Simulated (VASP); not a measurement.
Set up this calculation in VASP 6.6.1, as the native input.

```yaml
Task: single point
Functional: PBE
Potentials_or_basis: VASP PAW PBE potentials, release 64 (Na_pv, Sc_sv)
Cutoff: 520 eV
k_mesh: 10 × 10 × 10
Occupations: gaussian, width 0.1 eV
Spin: no spin polarisation
Dipole_correction: no
Further_INCAR_settings: ALGO = Fast; EDIFF = 1e-06; NBANDS = 26
```

The structure of NaSc lies in POSCAR:

```
NaSc
1.0
    0.0000000000      3.8596149206      3.8596149206
    3.8596149206      0.0000000000      3.8596149206
    3.8596149206      3.8596149206      0.0000000000
Na Sc
2 2
Direct
    0.0000000000      0.0000000000      0.0000000000
    0.2500000000      0.2500000000      0.2500000000
    0.5000000000      0.5000000000      0.5000000000
    0.7500000000      0.7500000000      0.7500000000
```

The input as run:

INCAR

```
SYSTEM = NaSc
ALGO     = Fast           ! electronic algorithm
EDIFF    = 1E-6           ! SCF threshold, eV
ENCUT    = 520            ! plane-wave cutoff, eV
GGA      = PE             ! functional
ISIF     = 2              ! what is computed and relaxed
ISMEAR   = 0              ! smearing method
LASPH    = .TRUE.         ! aspherical terms in the spheres
LCHARG   = .FALSE.        ! write CHGCAR
LREAL    = .FALSE.        ! projectors in reciprocal space
LWAVE    = .FALSE.        ! write WAVECAR
NBANDS   = 26             ! bands
NELM     = 80             ! most SCF steps
PREC     = Accurate       ! precision mode
SIGMA    = 0.1            ! smearing width, eV
```

KPOINTS

```
k-points
0
G
  10 10 10
  0 0 0
```

Potentials or basis: VASP PAW PBE potentials, release 64 (Na_pv, Sc_sv).

Launch:

```console
$ cat potpaw_PBE.64/Na_pv/POTCAR potpaw_PBE.64/Sc_sv/POTCAR > POTCAR
$ mpirun -np 1 vasp_std > vasp.out
```

It gave:

```
Pressure               : 0.0 GPa
Band gap on the k mesh : zero (bands 18 and 19 overlap by 0.19 eV)
```

It took 12 min on 1 thread of Intel Xeon 8259CL, on a shared host, peak memory 0.32 GiB.
